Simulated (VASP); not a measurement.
Set up this calculation in VASP 6.6.1, as the native input.

- Task: single point
- Functional: PBE
- Potentials or basis: VASP PAW PBE potentials, release 64 (Rb_sv, Ba_sv)
- Cutoff: 500 eV
- k mesh: 5 × 2 × 1
- Occupations: gaussian, width 0.1 eV
- Spin: no spin polarisation
- Dipole correction: no
- Further INCAR settings: ALGO = Normal; EDIFF = 1e-06; NBANDS = 26; ISYM = 0

The structure of Rb3Ba lies in POSCAR:

```
Rb3Ba
1.0
   -3.3714590000      3.3714590000      7.3713480000
    3.3714590000     -3.3714590000      7.3713480000
    3.3714590000      3.3714590000     -7.3713480000
Rb Ba
3 1
Direct
    0.7500000000      0.2500000000      0.5000000000
    0.2500000000      0.7500000000      0.5000000000
    0.5000000000      0.5000000000      0.0000000000
    0.0000000000      0.0000000000      0.0000000000
```

These files were run (other wordings do the same):

INCAR

```
SYSTEM = Rb3Ba
PREC     = Accurate       ! precision mode
ENCUT    = 500            ! plane-wave cutoff, eV
EDIFF    = 1E-6           ! SCF threshold, eV
ISMEAR   = 0              ! smearing method
SIGMA    = 0.1            ! smearing width, eV
LREAL    = .FALSE.        ! projectors in reciprocal space
LASPH    = .TRUE.         ! aspherical terms in the spheres
NELM     = 120            ! most SCF steps
ALGO     = Normal         ! electronic algorithm
ISIF     = 2              ! what is computed and relaxed
LWAVE    = .FALSE.        ! write WAVECAR
LCHARG   = .TRUE.         ! write CHGCAR
GGA      = PE             ! functional
LELF     = .TRUE.         ! ELF
LVHAR    = .TRUE.       
ISYM     = 0            
NBANDS   = 26             ! bands
GGA_COMPAT= .FALSE.
```

KPOINTS

```
regular mesh
0
G
  5 2 1
  0 0 0
```

Potentials or basis: VASP PAW PBE potentials, release 64 (Rb_sv, Ba_sv).

Command:

```sh
$ cat potpaw_PBE.64/Rb_sv/POTCAR potpaw_PBE.64/Ba_sv/POTCAR > POTCAR
$ mpirun -np 1 vasp_std > vasp.out
```

Results of the run:

The pressure is -0.1 GPa. The largest force is 0.010 eV/Å and the band gap on the k mesh is zero (an odd number of electrons rules out a gap without spin polarisation).

Caveat: the k points lie up to 0.75 Å⁻¹ apart, too coarse for converged energies and pressures of a metal; spin-orbit coupling is left out, which moves the levels of the heavy elements.

Run time: 51 s on 1 thread of Intel Xeon 8481C (shared host), peak memory 0.56 GiB.
